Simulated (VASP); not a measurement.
# Ca in VASP: single point with PBEsol

Aim: the single point of Ca with PBEsol.

All numbers are computed with VASP 6.6.1; they aren't measurements. Logs are shortened: lines on timing, memory, paths and dates and some standing lists are left out, and cuts for length are marked.

## 1. The cell of the first run

The cell holds a slab with vacuum, 8 atoms: a = 3.958 Å, b = 3.958 Å, c = 40.521 Å, α = 90.00°, β = 90.00°, γ = 120.00°.

## 2. Single point, PBEsol

INCAR

```
ALGO = Normal
DIPOL = 0.5 0.5 0.497
EDIFF = 1E-6
ENCUT = 520
GGA = PS
IDIPOL = 3
ISIF = 2
ISMEAR = 0
LASPH = True
LCHARG = True
LDIPOL = True
LELF = True
LREAL = False
LVACPOTAV = True
LVHAR = True
LWAVE = False
NBANDS = 50
NELM = 100
PREC = Accurate
SIGMA = 0.1
```

KPOINTS

```
k-points
0
Gamma
  15 15 1
```

POSCAR

```
Ca
1.0
    3.9575547800      0.0000000000      0.0000000000
   -1.9787773900      3.4273429800      0.0000000000
    0.0000000000      0.0000000000     40.5214865959
Ca
8
Direct
    0.3333333332      0.6666666663      0.2221043885
    0.0000000000      0.0000000000      0.3015031289
    0.6666666668      0.3333333332      0.3809018793
    0.0000000000      0.0000000000      0.4603006298
    0.3333333332      0.6666666663      0.5375253272
    0.0000000000      0.0000000000      0.6147648468
    0.6666666668      0.3333333332      0.6913114930
    0.0000000000      0.0000000000      0.7662277377
```

Potentials or basis: VASP PAW PBE potentials, release 64 (Ca_sv).

Launch:

```
$ cat potpaw_PBE.64/Ca_sv/POTCAR > POTCAR
$ mpirun -np 1 vasp_std > vasp.out
```

OUTCAR:

```text
EDIFF = 1E-6
   ENCUT = 520
   GGA = PS
   ISIF = 2
   ISMEAR = 0
   LASPH = True
   LREAL = False
   NELM = 100
   PREC = Accurate

 ion  position               nearest neighbor table
   1  0.333  0.667  0.222-
   2  0.000  0.000  0.302-
   3  0.667  0.333  0.381-
   4  0.000  0.000  0.460-
   5  0.333  0.667  0.538-
   6  0.000  0.000  0.615-
   7  0.667  0.333  0.691-
   8  0.000  0.000  0.766-

  LATTYP: Found a hexagonal cell.
 ALAT       =     3.9575547800
 C/A-ratio  =    10.2390210240

  Lattice vectors:

 A1 = (   3.9575547800,   0.0000000000,   0.0000000000)
 A2 = (  -1.9787773900,   3.4273429800,   0.0000000000)
 A3 = (   0.0000000000,   0.0000000000,  40.5214865959)

Analysis of symmetry for initial positions (statically):
=====================================================================
 Subroutine PRICEL returns:
 Original cell was already a primitive cell.

 Routine SETGRP: Setting up the symmetry group for a
 hexagonal supercell.

 Subroutine GETGRP returns: Found  6 space group operations
 (whereof  6 operations were pure point group operations)
 out of a pool of 24 trial point group operations.

The static configuration has the point symmetry C_3v.

Analysis of symmetry for dynamics (positions and initial velocities):
=====================================================================
 Subroutine PRICEL returns:
 Original cell was already a primitive cell.

 Routine SETGRP: Setting up the symmetry group for a
 hexagonal supercell.

 Subroutine GETGRP returns: Found  6 space group operations
 (whereof  6 operations were pure point group operations)
 out of a pool of 24 trial point group operations.

The dynamic configuration has the point symmetry C_3v.

 Subroutine INISYM returns: Found  6 space group operations
 (whereof  6 operations are pure point group operations),
 and found     1 'primitive' translations

----------------------------------------------------------------------------------------

                                     Primitive cell

  volume of cell :     549.6293

  direct lattice vectors                    reciprocal lattice vectors
     3.957554780  0.000000000  0.000000000     0.252681278  0.145885604  0.000000000
    -1.978777390  3.427342980  0.000000000     0.000000000  0.291771208  0.000000000
     0.000000000  0.000000000 40.521486596     0.000000000  0.000000000  0.024678265

  length of vectors
     3.957554780  3.957554783 40.521486596     0.291771208  0.291771208  0.024678265

  position of ions in fractional coordinates (direct lattice)
     0.333333333  0.666666666  0.222104389
     0.000000000  0.000000000  0.301503129
     0.666666667  0.333333333  0.380901879
     0.000000000  0.000000000  0.460300630
     0.333333333  0.666666666  0.537525327
     0.000000000  0.000000000  0.614764847
     0.666666667  0.333333333  0.691311493
     0.000000000  0.000000000  0.766227738

  ion indices of the primitive-cell ions
   primitive index   ion index
                 1           1
                 2           2
                 3           3
                 4           4
                 5           5
                 6           6
                 7           7
                 8           8

----------------------------------------------------------------------------------------

 KPOINTS: k-points

Automatic generation of k-mesh.
 Grid dimensions read from file:
 generate k-points for:   15   15    1

 Generating k-lattice:

  Cartesian coordinates                     Fractional coordinates (reciprocal lattice)
     0.016845419  0.009725707  0.000000000     0.066666667  0.000000000  0.000000000
     0.000000000  0.019451414  0.000000000     0.000000000  0.066666667  0.000000000
     0.000000000  0.000000000  0.024678265     0.000000000  0.000000000  1.000000000

  Length of vectors
     0.019451414  0.019451414  0.024678265

  Shift w.r.t. Gamma in fractional coordinates (k-lattice)
     0.000000000  0.000000000  0.000000000

 Subroutine IBZKPT returns following result:
 ===========================================

 Found     27 irreducible k-points:

 Following reciprocal coordinates:
            Coordinates               Weight
  0.000000  0.000000  0.000000      1.000000
  0.066667  0.000000  0.000000      6.000000
  0.133333  0.000000  0.000000      6.000000
  0.200000  0.000000  0.000000      6.000000
  0.266667  0.000000  0.000000      6.000000
  0.333333  0.000000  0.000000      6.000000
[... 16 lines left out ...]
  0.333333  0.200000  0.000000     12.000000
  0.400000  0.200000  0.000000      6.000000
 [... further k-points ...]
   k-points           NKPTS =     27   k-points in BZ     NKDIM =     27   number of bands    NBANDS=     50
   number of dos      NEDOS =    301   number of ions     NIONS =      8
   total plane-waves  NPLWV = 288000
   dimension x,y,z NGX =    30 NGY =   30 NGZ =  320
   dimension x,y,z NGXF=    60 NGYF=   60 NGZF=  640
   ions per type =               8
   NGX,Y,Z   is equivalent  to a cutoff of  12.60, 12.60, 13.13 a.u.
   NGXF,Y,Z  is equivalent  to a cutoff of  25.20, 25.20, 26.26 a.u.
 SYSTEM =  unknown system
   PREC   = accura    normal or accurate (medium, high low for compatibility)
   ISTART =      0    job   : 0-new  1-cont  2-samecut
   ICHARG =      2    charge: 1-file 2-atom 10-const
   ISPIN  =      1    spin polarized calculation?
   LNONCOLLINEAR =      F non collinear calculations
   LSORBIT =      F    spin-orbit coupling
   LASPH  =      T    aspherical Exc in radial PAW
   ENCUT  =  520.0 eV  38.22 Ry    6.18 a.u.   7.36  7.36 75.34*2*pi/ulx,y,z
   NELM   =    100;   NELMIN=  2; NELMDL= -5     # of ELM steps
   EDIFF  = 0.1E-05   stopping-criterion for ELM
   LREAL  =      F    real-space projection
   EDIFFG = 0.1E-04   stopping-criterion for IOM
   NSW    =      0    number of steps for IOM
   IBRION =     -1    ionic relax: 0-MD 1-quasi-New 2-CG
   NFREE  =      0    steps in history (QN), initial steepest desc. (CG)
   ISIF   =      2    stress and relaxation
   ISYM   =      2    0-nonsym 1-usesym 2-fastsym
   POTIM  = 0.5000    time-step for ionic-motion
   TEBEG  =    0.0;   TEEND  =   0.0 temperature during run
   PSTRESS=    0.0 pullay stress
   NELECT =      80.0000    total number of electrons
   NUPDOWN=      -1.0000    fix difference up-down
   EMIN   =  10.00;   EMAX   =-10.00  energy-range for DOS
   EFERMI =   0.00;   METHOD = LEGACY
   ISMEAR =     0;   SIGMA  =   0.10  broadening in eV -4-tet -1-fermi 0-gaus
   EFERMI_NEDOS =   21; number of points for ismear=-14 and -15
   IALGO  =     38    algorithm
   IMIX   =      4    mixing-type and parameters
     AMIX     =   0.40;   BMIX     =  1.00
     AMIX_MAG =   1.60;   BMIX_MAG =  1.00
  volume/ion in A,a.u.               =      68.70       463.64
  Fermi-wavevector in a.u.,A,eV,Ry     =   0.861155  1.627348 10.089926  0.741589
  Thomas-Fermi vector in A             =   1.978767
   LORBIT       =      0    0 simple, 1 ext, 2 COOP (PROOUT), +10 PAW based schemes
   GGA     = PS    functional components
   LHFCALC =     F    Hartree Fock is set to
   AEXX    =    0.0000 exact exchange contribution
   IVDW    =     0    specifies the selected vdW correction
   LEPSILON=     F    determine dielectric tensor
   LRPA    =     F    only Hartree local field effects (RPA)
 non-spin polarized calculation
 Gauss-broadening in eV      SIGMA  =   0.10
  energy-cutoff  :      520.00
  volume of cell :      549.63
 maximum number of plane-waves:     14917
 NGX is ok and might be reduce to    30

 dipolmoment           0.000000      0.000000      0.014873 electrons x Angstroem

 number of electron      80.0000000 magnetization

 dipolmoment           0.000000      0.000000     -0.008912 electrons x Angstroem

 Free energy of the ion-electron system (eV)
  ---------------------------------------------------
  ext. energy  EPLUGINS =         0.00000000
  ---------------------------------------------------
  free energy    TOTEN  =       -16.17034050 eV

  energy without entropy =      -16.11019379  energy(sigma->0) =      -16.14026715

 E-fermi :   0.1419     XC(G=0):  -5.2481

 val. band max:        0.1377365005   @ k =   0.3333   0.3333   0.0000
 cond. band min:       0.1453663903   @ k =   0.2000   0.0000   0.0000
 fundamental gap:      0.0076298899
 Fermi energy:         0.1418816379

 k-point     1 :       0.0000    0.0000    0.0000
  band No.  band energies     occupation
      1     -42.2172      2.00000
      2     -42.1633      2.00000
      3     -41.8195      2.00000
      4     -41.8027      2.00000
      5     -41.7786      2.00000
      6     -41.7478      2.00000
[... 42 lines left out ...]
     49       2.1677      0.00000
     50       2.2203      0.00000

 k-point     2 :       0.0667    0.0000    0.0000
  band No.  band energies     occupation
      1     -42.2169      2.00000
      2     -42.1630      2.00000
      3     -41.8192      2.00000
      4     -41.8024      2.00000
      5     -41.7782      2.00000
      6     -41.7474      2.00000
[... 42 lines left out ...]
     49       2.1228      0.00000
     50       2.1581      0.00000

 k-point     3 :       0.1333    0.0000    0.0000
  band No.  band energies     occupation
      1     -42.2160      2.00000
      2     -42.1621      2.00000
      3     -41.8181      2.00000
      4     -41.8015      2.00000
      5     -41.7773      2.00000
      6     -41.7462      2.00000
[... 1102 lines left out ...]
     49       0.8773      0.00000
     50       1.0884      0.00000

 k-point    24 :       0.4000    0.2000    0.0000
  band No.  band energies     occupation
      1     -42.2090      2.00000
      2     -42.1551      2.00000
      3     -41.8105      2.00000
      4     -41.7950      2.00000
      5     -41.7700      2.00000
      6     -41.7366      2.00000
[... 42 lines left out ...]
     49       0.9540      0.00000
     50       1.0373      0.00000

 [... further k-points ...]

------------------------ aborting loop because EDIFF is reached ----------------------------------------

  FORCE on cell =-STRESS in cart. coord.  units (eV):
  Direction    XX          YY          ZZ          XY          YZ          ZX
  --------------------------------------------------------------------------------------
  -------------------------------------------------------------------------------------
  Total       -2.3271299     -2.3271299     -0.9106932     -0.0000000      0.0000000      0.0000000
  in kB       -6.7836172     -6.7836172     -2.6546839     -0.0000000      0.0000000      0.0000000
  external PRESSURE =      -5.4073061 kB  Pullay stress =       0.0000000 kB

 VOLUME and BASIS-vectors are now :
 -----------------------------------------------------------------------------
  energy-cutoff  :      520.00
  volume of cell :      549.63
      direct lattice vectors                 reciprocal lattice vectors
     3.957554780  0.000000000  0.000000000     0.252681278  0.145885604  0.000000000
    -1.978777390  3.427342980  0.000000000     0.000000000  0.291771208  0.000000000
     0.000000000  0.000000000 40.521486596     0.000000000  0.000000000  0.024678265

 POSITION                                       TOTAL-FORCE (eV/Angst)
 -----------------------------------------------------------------------------------
      0.00000      2.28490      9.00000         0.000000     -0.000000      0.154069
      0.00000      0.00000     12.21735        -0.000000      0.000000     -0.074519
      1.97878      1.14245     15.43471         0.000000      0.000000     -0.007216
      0.00000      0.00000     18.65207        -0.000000      0.000000     -0.081804
      0.00000      2.28490     21.78133        -0.000000      0.000000      0.002963
      0.00000      0.00000     24.91119        -0.000000      0.000000     -0.017765
      1.97878      1.14245     28.01297         0.000000      0.000000      0.017921
      0.00000      0.00000     31.04869        -0.000000      0.000000      0.006352
 -----------------------------------------------------------------------------------
    total drift:                               -0.000002      0.000003      0.000148

  FREE ENERGIE OF THE ION-ELECTRON SYSTEM (eV)
  ---------------------------------------------------
  free  energy   TOTEN  =       -16.1703405037 eV

  energy  without entropy=      -16.1101937865  energy(sigma->0) =      -16.14026715

 vacuum level on the upper side and lower side of the slab         3.021         3.140
```

It took 29 min on 1 thread of Intel Xeon Platinum 8488C (Sapphire Rapids), shared host; peak memory 0.9 GiB.

Results:

* Free energy: -16.1703 eV
* Largest force: 0.154 eV/Å
* Band gap on the k mesh: zero (bands 40 and 41 overlap by 0.33 eV)

Forces on the atoms (eV/Å):
```
Ca   0.000  0.000  0.154
Ca   0.000  0.000 -0.075
Ca   0.000  0.000 -0.007
Ca   0.000  0.000 -0.082
Ca   0.000  0.000  0.003
Ca   0.000  0.000 -0.018
Ca   0.000  0.000  0.018
Ca   0.000  0.000  0.006
```

Levels at points of the mesh, in eV from the Fermi level:
| k point | band 37 | band 38 | band 39 | band 40 | band 41 | band 42 | band 43 | band 44 |
| --- | --- | --- | --- | --- | --- | --- | --- | --- |
| (0.00, 0.00, 0.00) | -2.78 | -2.26 | -1.73 | -1.23 | -0.10 | 0.15 | 0.46 | 0.79 |

Caveat: the PAW data sets were made with another functional, which shifts forces and pressure a little.
